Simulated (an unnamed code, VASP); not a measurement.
One calculation of Sr, two programs

```
Sr
1.0
     0.00000    2.90289    2.90289
     2.90289    0.00000    2.90289
     2.90289    2.90289    0.00000
Sr
1
Direct
  0.00000 0.00000 0.00000
```

Alike in both runs: task single point; functional LDA; k mesh 9 × 9 × 9; occupations methfessel-paxton of order 1, width 0.1 eV; no spin polarisation.

```csv
,VASP,unnamed code
version,VASP 6.6.1,unnamed code
potentials or method,"VASP PAW LDA potentials, release 64 (Sr_sv), cutoff 500 eV","plane waves (420 eV) with PAW, scalar-relativistic"
valence electrons in the cell,10,10
```

```tsv
	VASP	unnamed code	unnamed code less VASP
pressure (GPa)	0.0	0.0	0.00
```

LDA's correlation is that of Perdew and Zunger in VASP and of Perdew and Wang (1992) in the unnamed code.

How long it took:

- unnamed code: 0.88 s of wall time on 2 threads of an Arm Neoverse V1, started by `dft run input.yaml --threads 2 --pin off --max-ram 5120MiB --backend cpu --events-out ev --progress --plain --runs-dir out`.

Each run was timed once on a shared host, so it is rough. A run may also have computed things that aren't shown. The unnamed code was a development build. These times show the scale of the cost.
